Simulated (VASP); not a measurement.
A run of VASP 6.6.1:

Contents of INCAR:

```
SYSTEM = TlBr
PREC = Accurate
ENCUT = 500
EDIFF = 1E-6
ISMEAR = 0
SIGMA = 0.03
LREAL = .FALSE.
LASPH = .TRUE.
NELM = 120
ALGO = Normal
ISIF = 2
LWAVE = .FALSE.
LCHARG = .FALSE.
GGA = PE
NBANDS = 17
GGA_COMPAT = .FALSE.
```

The input KPOINTS:

```
regular mesh
0
G
  7 7 7
  0 0 0
```

Contents of POSCAR:

```
TlBr
1.0
    3.9800000000      0.0000000000      0.0000000000
    0.0000000000      3.9800000000      0.0000000000
    0.0000000000      0.0000000000      3.9800000000
Tl Br
1 1
Direct
    0.0000000000      0.0000000000      0.0000000000
    0.5000000000      0.5000000000      0.5000000000
```

Potentials or basis: VASP PAW PBE potentials, release 64 (Tl_d, Br).

Run with:

```sh
$ cat potpaw_PBE.64/Tl_d/POTCAR potpaw_PBE.64/Br/POTCAR > POTCAR
$ mpirun -np 1 vasp_std > vasp.out
```

Hardware: 1 thread of Intel Xeon 8259CL (shared host).

**Question.** Estimate the wall time of this run.

**Answer.** Run time: 26 s on 1 thread of Intel Xeon 8259CL (shared host), peak memory 0.18 GiB. Counts: scf iterations 12, k points 20.
